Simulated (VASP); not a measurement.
# InWS4 (P4/mmm) in VASP: notebook, part 2 of 2

VASP 6.6.1.

### 4 Single point, PBE, collinear spin

INCAR

```
SYSTEM = InWS4
ALGO     = Normal         ! electronic algorithm
EDIFF    = 1E-6           ! SCF threshold, eV
ENCUT    = 520            ! plane-wave cutoff, eV
GGA      = PE             ! functional
ISIF     = 2              ! what is computed and relaxed
ISMEAR   = 0              ! smearing method
ISPIN    = 2              ! spin polarisation
LASPH    = .True.         ! aspherical terms in the spheres
LCHARG   = .True.         ! write CHGCAR
LELF     = .True.         ! ELF
LMAXMIX  = 4              ! l up to which the mixer works
LORBIT   = 11             ! projections on sites
LREAL    = .False.        ! projectors in reciprocal space
LVHAR    = .True.       
LWAVE    = .False.        ! write WAVECAR
MAGMOM   = 0 3.37 -0.13 0.01 0.01 -0.01 ! initial moments
NBANDS   = 38             ! bands
NELM     = 150            ! most SCF steps
PREC     = Accurate       ! precision mode
SIGMA    = 0.1            ! smearing width, eV
```

KPOINTS

```
k-points
0
Gamma
  4 4 2
  0 0 0
```

POSCAR

```
InWS4
1.0
    4.1806072800      0.0000000000      0.0000000000
    0.0000000000      4.1806072800      0.0000000000
    0.0000000000      0.0000000000      8.1156684300
In W S
1 1 4
Direct
    0.5000000000      0.5000000000      0.0000000000
    0.5000000000      0.5000000000      0.5000000000
    0.0000000000      0.0000000000      0.5000000000
    0.0000000000      0.5000000000      0.0000000000
    0.5000000000      0.0000000000      0.0000000000
    0.0000000000      0.0000000000      0.0000000000
```

Potentials or basis: VASP PAW PBE potentials, release 64 (In_d, W_sv, S).

The run is started by

```bash
$ cat potpaw_PBE.64/In_d/POTCAR potpaw_PBE.64/W_sv/POTCAR potpaw_PBE.64/S/POTCAR > POTCAR
$ mpirun -np 1 vasp_std > vasp.out
```

OUTCAR:

```text
SYSTEM = InWS4
   EDIFF = 1E-6
   ENCUT = 520
   GGA = PE
   ISIF = 2
   ISMEAR = 0
   ISPIN = 2
   LASPH = .True.
   LORBIT = 11
   LREAL = .False.
   NELM = 150
   PREC = Accurate

 ion  position               nearest neighbor table
   1  0.500  0.500  0.000-   4 2.09   5 2.09   5 2.09   4 2.09   6 2.96   6 2.96   6 2.96   6 2.96

   2  0.500  0.500  0.500-   3 2.96   3 2.96   3 2.96   3 2.96
   3  0.000  0.000  0.500-   2 2.96   2 2.96   2 2.96   2 2.96
   4  0.000  0.500  0.000-   1 2.09   6 2.09   6 2.09   1 2.09
   5  0.500  0.000  0.000-   1 2.09   6 2.09   1 2.09   6 2.09
   6  0.000  0.000  0.000-   4 2.09   5 2.09   4 2.09   5 2.09   1 2.96   1 2.96   1 2.96   1 2.96

  LATTYP: Found a simple tetragonal cell.
 ALAT       =     4.1806072800
 C/A-ratio  =     1.9412654398

  Lattice vectors:

 A1 = (   4.1806072800,   0.0000000000,   0.0000000000)
 A2 = (   0.0000000000,   4.1806072800,   0.0000000000)
 A3 = (   0.0000000000,   0.0000000000,   8.1156684300)

Analysis of symmetry for initial positions (statically):
=====================================================================
 Subroutine PRICEL returns:
 Original cell was already a primitive cell.

 Routine SETGRP: Setting up the symmetry group for a
 simple tetragonal supercell.

 Subroutine GETGRP returns: Found 16 space group operations
 (whereof 16 operations were pure point group operations)
 out of a pool of 16 trial point group operations.

The static configuration has the point symmetry D_4h.

Analysis of symmetry for dynamics (positions and initial velocities):
=====================================================================
 Subroutine PRICEL returns:
 Original cell was already a primitive cell.

 Routine SETGRP: Setting up the symmetry group for a
 simple tetragonal supercell.

 Subroutine GETGRP returns: Found 16 space group operations
 (whereof 16 operations were pure point group operations)
 out of a pool of 16 trial point group operations.

The dynamic configuration has the point symmetry D_4h.

Analysis of structural, dynamic, and magnetic symmetry:
=====================================================================
 Subroutine PRICEL returns:
 Original cell was already a primitive cell.

 Routine SETGRP: Setting up the symmetry group for a
 simple tetragonal supercell.

 Subroutine GETGRP returns: Found 16 space group operations
 (whereof 16 operations were pure point group operations)
 out of a pool of 16 trial point group operations.

The overall configuration has the point symmetry D_4h.

 Subroutine INISYM returns: Found 16 space group operations
 (whereof 16 operations are pure point group operations),
 and found     1 'primitive' translations

----------------------------------------------------------------------------------------

                                     Primitive cell

  volume of cell :     141.8414

  direct lattice vectors                    reciprocal lattice vectors
     4.180607280  0.000000000  0.000000000     0.239199698  0.000000000  0.000000000
     0.000000000  4.180607280  0.000000000     0.000000000  0.239199698  0.000000000
     0.000000000  0.000000000  8.115668430     0.000000000  0.000000000  0.123218440

  length of vectors
[... 82 lines left out ...]
   NFREE  =      0    steps in history (QN), initial steepest desc. (CG)
   ISIF   =      2    stress and relaxation
   ISYM   =      2    0-nonsym 1-usesym 2-fastsym
   POTIM  = 0.5000    time-step for ionic-motion
   TEBEG  =    0.0;   TEEND  =   0.0 temperature during run
   PSTRESS=    0.0 pullay stress
   NELECT =      51.0000    total number of electrons
   NUPDOWN=      -1.0000    fix difference up-down
   EMIN   =  10.00;   EMAX   =-10.00  energy-range for DOS
   EFERMI =   0.00;   METHOD = LEGACY
   ISMEAR =     0;   SIGMA  =   0.10  broadening in eV -4-tet -1-fermi 0-gaus
   EFERMI_NEDOS =   21; number of points for ismear=-14 and -15
   IALGO  =     38    algorithm
   IMIX   =      4    mixing-type and parameters
     AMIX     =   0.40;   BMIX     =  1.00
     AMIX_MAG =   1.60;   BMIX_MAG =  1.00
  volume/ion in A,a.u.               =      23.64       159.53
  Fermi-wavevector in a.u.,A,eV,Ry     =   1.164119  2.199865 18.438234  1.355172
  Thomas-Fermi vector in A             =   2.300660
   LORBIT       =     11    0 simple, 1 ext, 2 COOP (PROOUT), +10 PAW based schemes
   GGA     = PE    functional components
   LHFCALC =     F    Hartree Fock is set to
   AEXX    =    0.0000 exact exchange contribution
   IVDW    =     0    specifies the selected vdW correction
   LEPSILON=     F    determine dielectric tensor
   LRPA    =     F    only Hartree local field effects (RPA)
 spin polarized calculation
 Gauss-broadening in eV      SIGMA  =   0.10
  energy-cutoff  :      520.00
  volume of cell :      141.84
 maximum number of plane-waves:      3832
 NGX is ok and might be reduce to    32

 number of electron      51.0000006 magnetization       4.0916137

 Free energy of the ion-electron system (eV)
  ---------------------------------------------------
  ext. energy  EPLUGINS =         0.00000000
  ---------------------------------------------------
  free energy    TOTEN  =       -18.81919810 eV

  energy without entropy =      -18.80639805  energy(sigma->0) =      -18.81279807

 E-fermi :   5.0302     XC(G=0):  -9.1191

 val. band max:        5.0142915495   @ k =   0.2500   0.2500   0.0000
 cond. band min:       5.2927757205   @ k =   0.5000   0.5000   0.0000
 fundamental gap:      0.2784841709
 Fermi energy:         5.0302493949

 spin component 1

 k-point     1 :       0.0000    0.0000    0.0000
  band No.  band energies     occupation
      1     -69.6708      1.00000
      2     -34.0620      1.00000
      3     -34.0559      1.00000
      4     -34.0558      1.00000
      5     -15.1103      1.00000
      6     -13.6470      1.00000
[... 469 lines left out ...]
     36      11.1814      0.00000
     37      11.1814      0.00000
 Fermi energy:         5.0302493949

 spin component 2

 k-point     1 :       0.0000    0.0000    0.0000
  band No.  band energies     occupation
      1     -68.2434      1.00000
      2     -32.1944      1.00000
      3     -32.1944      1.00000
      4     -31.9738      1.00000
      5     -15.1045      1.00000
      6     -13.6417      1.00000
[... 469 lines left out ...]
     36      11.6018      0.00000
     37      11.6018      0.00000
 [bands above 37 left out]

------------------------ aborting loop because EDIFF is reached ----------------------------------------

  FORCE on cell =-STRESS in cart. coord.  units (eV):
  Direction    XX          YY          ZZ          XY          YZ          ZX
  --------------------------------------------------------------------------------------
  -------------------------------------------------------------------------------------
  Total       40.6615550     40.6615550     -1.1638587      0.0000000      0.0000000      0.0000000
  in kB      459.2947959    459.2947959    -13.1464293      0.0000000      0.0000000      0.0000000
  external PRESSURE =     301.8143875 kB  Pullay stress =       0.0000000 kB

 VOLUME and BASIS-vectors are now :
 -----------------------------------------------------------------------------
  energy-cutoff  :      520.00
  volume of cell :      141.84
      direct lattice vectors                 reciprocal lattice vectors
     4.180607280  0.000000000  0.000000000     0.239199698  0.000000000  0.000000000
     0.000000000  4.180607280  0.000000000     0.000000000  0.239199698  0.000000000
     0.000000000  0.000000000  8.115668430     0.000000000  0.000000000  0.123218440

 POSITION                                       TOTAL-FORCE (eV/Angst)
 -----------------------------------------------------------------------------------
      2.09030      2.09030      0.00000         0.000000      0.000000      0.000000
      2.09030      2.09030      4.05783         0.000000      0.000000      0.000000
      0.00000      0.00000      4.05783         0.000000      0.000000      0.000000
      0.00000      2.09030      0.00000         0.000000      0.000000      0.000000
      2.09030      0.00000      0.00000         0.000000      0.000000      0.000000
      0.00000      0.00000      0.00000         0.000000      0.000000      0.000000
 -----------------------------------------------------------------------------------
    total drift:                                0.000000     -0.000000     -0.000000

  FREE ENERGIE OF THE ION-ELECTRON SYSTEM (eV)
  ---------------------------------------------------
  free  energy   TOTEN  =       -18.8191980976 eV

  energy  without entropy=      -18.8063980498  energy(sigma->0) =      -18.81279807

 total charge

# of ion       s       p       d       tot
------------------------------------------
    1        0.971   1.387  10.144  12.501
    2        2.298   6.006   3.248  11.552
    3        1.345   2.227   0.000   3.572
    4        1.366   2.543   0.000   3.909
    5        1.366   2.543   0.000   3.909
    6        1.376   2.447   0.000   3.823
--------------------------------------------------
tot          8.721  17.153  13.392  39.266

 magnetization (x)

# of ion       s       p       d       tot
------------------------------------------
    1       -0.003  -0.007   0.004  -0.005
    2        0.174   0.016   2.907   3.096
    3        0.011  -0.126   0.000  -0.115
    4        0.001   0.013   0.000   0.014
    5        0.001   0.013   0.000   0.014
    6       -0.000  -0.008   0.000  -0.008
--------------------------------------------------
tot          0.184  -0.099   2.911   2.996
```

It took 7.8 min on 1 thread of AMD EPYC 7R43 (Zen 3), shared host; peak memory 0.31 GiB.

Results:

```
Free energy                                           : -18.8192 eV
Pressure                                              : 30.2 GPa
Net moment                                            : 4.09 μB per cell
Site moments                                          : In -0.01; W +3.10; S -0.12, +0.01, -0.01 (each value once) μB
Valence electrons inside the program's atomic spheres : In 12.50; W 11.55; S 3.57, 3.91, 3.82 (each value once)
```

Stress tensor (GPa, compression positive):
```
45.93  0.00  0.00
 0.00 45.93  0.00
 0.00  0.00 -1.31
```

Levels at points of the mesh, in eV from the Fermi level:
Spin up:
| k point | band 25 | band 26 | band 27 | band 28 | band 29 | band 30 | band 31 | band 32 |
| --- | --- | --- | --- | --- | --- | --- | --- | --- |
| (0.00, 0.00, 0.00) | -0.66 | -0.66 | -0.60 | -0.35 | -0.08 | 1.23 | 3.07 | 3.57 |
| (0.50, 0.00, 0.00) | -0.57 | -0.32 | -0.32 | 0.46 | 1.80 | 2.66 | 2.98 | 4.00 |
| (0.50, 0.50, 0.00) | -1.05 | -1.05 | -0.43 | -0.25 | -0.09 | 0.26 | 0.49 | 1.76 |
| (0.00, 0.00, 0.50) | -0.65 | -0.65 | -0.60 | -0.35 | 0.26 | 0.81 | 3.07 | 3.19 |
| (0.50, 0.00, 0.50) | -0.56 | -0.32 | -0.26 | 0.37 | 2.19 | 2.66 | 3.15 | 3.57 |
| (0.50, 0.50, 0.50) | -1.12 | -1.12 | -0.26 | -0.09 | 0.26 | 0.49 | 0.99 | 1.77 |
Spin down:
| k point | band 20 | band 21 | band 22 | band 23 | band 24 | band 25 | band 26 | band 27 | band 28 | band 29 |
| --- | --- | --- | --- | --- | --- | --- | --- | --- | --- | --- |
| (0.00, 0.00, 0.00) | -1.90 | -1.90 | -1.83 | -0.07 | -0.04 | 0.52 | 1.15 | 1.31 | 1.94 | 1.99 |
| (0.50, 0.00, 0.00) | -2.79 | -1.81 | -1.60 | -1.11 | -0.25 | 1.44 | 2.18 | 2.33 | 2.39 | 2.45 |
| (0.50, 0.50, 0.00) | -3.00 | -1.34 | -1.34 | -1.25 | -0.25 | 0.50 | 1.23 | 1.42 | 1.42 | 1.75 |
| (0.00, 0.00, 0.50) | -2.09 | -1.90 | -1.90 | -0.25 | 0.54 | 0.88 | 1.00 | 1.15 | 1.77 | 2.04 |
| (0.50, 0.00, 0.50) | -2.79 | -1.98 | -1.60 | -1.11 | -0.25 | 1.20 | 2.19 | 2.32 | 2.40 | 3.24 |
| (0.50, 0.50, 0.50) | -2.91 | -1.42 | -1.34 | -1.34 | -0.64 | 0.50 | 1.28 | 1.28 | 1.71 | 1.77 |

Caveat: the k points lie up to 0.39 Å⁻¹ apart; spin-orbit coupling is left out, which moves the levels of the heavy elements.

### 5 Single point, PBE, collinear spin

This run uses another cell than the first one, of 22.98 Å³/atom.

INCAR

```
PREC = Accurate ; ENCUT = 520
EDIFF = 1E-6 ; ISMEAR = 0
SIGMA = 0.1 ; LREAL = F
LASPH = T ; NELM = 150
ALGO = Normal ; ISIF = 2
LWAVE = F ; LCHARG = T
ISPIN = 2 ; MAGMOM = 0 3.07 -0.3 0 0 0
LORBIT = 11 ; LMAXMIX = 4
GGA = PE ; LELF = T
LVHAR = T ; NBANDS = 38
```

KPOINTS

```
regular mesh
0
Gamma
  4 4 4
```

Changes to POSCAR since step 4:

```diff
@@ -2,5 +2,5 @@
 1.0
-    4.1806072800      0.0000000000      0.0000000000
-    0.0000000000      4.1806072800      0.0000000000
-    0.0000000000      0.0000000000      8.1156684300
+    4.9865857044      0.0000000000      0.0000000000
+    0.0000000000      4.9865857044      0.0000000000
+    0.0000000000      0.0000000000      5.5460595276
 In W S
```

The run is started by

```bash
$ cat potpaw_PBE.64/In_d/POTCAR potpaw_PBE.64/W_sv/POTCAR potpaw_PBE.64/S/POTCAR > POTCAR
$ mpirun -np 1 vasp_std > vasp.out
```

Wall time 11 min (1 thread of AMD EPYC 7R43 (Zen 3), shared host); peak memory 0.35 GiB.

It converged, with:

- Free energy: -24.4724 eV
- Pressure: -0.2 GPa
- Net moment: 3.63 μB per cell
- Site moments: In -0.03; W +2.89; S -0.18, +0.02 (each value once) μB
- Valence electrons inside the program's atomic spheres: In 11.60; W 11.67; S 3.50, 3.65, 3.47 (each value once)

Stress tensor (GPa, compression positive):
```
-0.32  0.00  0.00
 0.00 -0.32  0.00
 0.00  0.00 -0.07
```

Levels at points of the mesh, in eV from the Fermi level:
Spin up:
```
           k point  band 24  band 25  band 26  band 27  band 28  band 29  band 30  band 31  band 32  band 33
(0.00, 0.00, 0.00)    -1.15    -1.07    -0.92    -0.92    -0.63     1.84     2.91     3.22     3.76     3.76
(0.50, 0.00, 0.00)    -0.88    -0.61    -0.07    -0.02     0.66     1.35     1.74     2.05     2.75     3.89
(0.50, 0.50, 0.00)    -1.30    -0.67    -0.35    -0.29    -0.16    -0.07    -0.07     0.14     1.95     3.49
(0.00, 0.00, 0.50)    -1.46    -1.17    -0.61    -0.50    -0.50    -0.27     0.78     3.81     3.81     4.45
(0.50, 0.00, 0.50)    -1.24    -1.06    -0.49    -0.47    -0.36     0.62     1.08     2.24     3.84     3.88
(0.50, 0.50, 0.50)    -1.10    -1.10    -0.89    -0.71    -0.71    -0.66    -0.58    -0.51     3.43     4.63
```
Spin down:
| k point | band 21 | band 22 | band 23 | band 24 | band 25 | band 26 | band 27 | band 28 |
| --- | --- | --- | --- | --- | --- | --- | --- | --- |
| (0.00, 0.00, 0.00) | -1.78 | -1.63 | -1.63 | 0.70 | 1.33 | 1.33 | 1.43 | 1.44 |
| (0.50, 0.00, 0.00) | -1.94 | -1.83 | -1.69 | 0.76 | 1.46 | 1.71 | 2.12 | 2.13 |
| (0.50, 0.50, 0.00) | -1.63 | -1.63 | -1.20 | -1.16 | 0.58 | 0.81 | 1.46 | 1.74 |
| (0.00, 0.00, 0.50) | -1.94 | -1.94 | -1.90 | -1.53 | 0.10 | 1.51 | 1.81 | 1.81 |
| (0.50, 0.00, 0.50) | -2.05 | -1.61 | -1.58 | -1.15 | -0.54 | 1.46 | 1.85 | 2.12 |
| (0.50, 0.50, 0.50) | -2.05 | -1.75 | -1.16 | -0.89 | -0.89 | -0.89 | 1.00 | 1.00 |

Caveat: spin-orbit coupling is left out, which moves the levels of the heavy elements.

### 6 Summary

```csv
spin,cell,k mesh,cutoff (eV),gap on the mesh (eV),pressure (GPa),moment (μB)
off,"a = 4.181, b = 4.181, c = 8.116 Å, 6 atoms",4 × 4 × 2,500,none,27.4,-
collinear,"a = 4.914, b = 4.914, c = 5.684 Å, 6 atoms",4 × 4 × 2,520,none,0.0,3.78
collinear,"a = 4.181, b = 4.181, c = 8.116 Å, 6 atoms",4 × 4 × 2,520,none,30.2,4.09
collinear,"a = 4.987, b = 4.987, c = 5.546 Å, 6 atoms",4 × 4 × 4,520,none,-0.2,3.63
```

Alike in all rows: task single point; level PBE; potentials or basis VASP PAW PBE potentials, release 64 (In_d, W_sv, S); smearing gaussian 0.1 eV.

Caveats: some runs use coarse meshes; spin-orbit coupling is left out, which moves the levels of the heavy elements; an odd number of electrons without spin polarisation forces a metal (at least some runs); a magnetic or distorted state may lie lower (at least some runs).

Absolute energies hang on the potentials; compare differences alone.

The gap in the log of VASP goes by the Fermi energy; the results here count the filled bands.